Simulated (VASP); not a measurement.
Here is a VASP 6.6.1 calculation.

File INCAR:

```
  ALGO = Normal
  EDIFF = 1E-7
  ENCUT = 520
  GGA = PE
  ISIF = 2
  ISMEAR = 0
  LASPH = T
  LCHARG = F
  LREAL = F
  LWAVE = F
  NBANDS = 54
  NELM = 80
  PREC = Accurate
  SIGMA = 0.1
```

KPOINTS

```
k-points
0
Gamma
  4 4 4
```

File POSCAR:

```
InC2
1.0
    5.5565279478      0.0000000000      0.0000000000
    0.0000000000      5.5565279478      0.0000000000
    0.0000000000      0.0000000000      5.5565279478
In C
4 8
Direct
    0.0000000000      0.0000000000      0.0000000000
    0.5000000000      0.0000000000      0.5000000000
    0.5000000000      0.5000000000      0.0000000000
    0.0000000000      0.5000000000      0.5000000000
    0.5669167926      0.9330832074      0.0669167926
    0.9330832074      0.0669167926      0.5669167926
    0.0669167926      0.5669167926      0.9330832074
    0.4330832074      0.4330832074      0.4330832074
    0.5669167926      0.5669167926      0.5669167926
    0.9330832074      0.4330832074      0.0669167926
    0.0669167926      0.9330832074      0.4330832074
    0.4330832074      0.0669167926      0.9330832074
```

Potentials or basis: VASP PAW PBE potentials, release 64 (In_d, C).

Launch:

```sh
$ cat potpaw_PBE.64/In_d/POTCAR potpaw_PBE.64/C/POTCAR > POTCAR
$ mpirun -np 1 vasp_std > vasp.out
```

(1) Predict the band gap on the k mesh.

(2) Predict the largest force.

(3) What does it give for the pressure?

## Answers

(1) zero (bands 42 and 43 overlap by 2.27 eV).

(2) 0.091 eV/Å.

(3) 0.2 GPa.

Caveat: spin-orbit coupling is left out, which moves the levels of the heavy elements.

Cost: the PBE single point behind this (12 atoms in its input) took 65 s of wall time on one MPI rank of Intel Xeon 6975P-C (Granite Rapids). The host was shared with other jobs, which can slow a run.
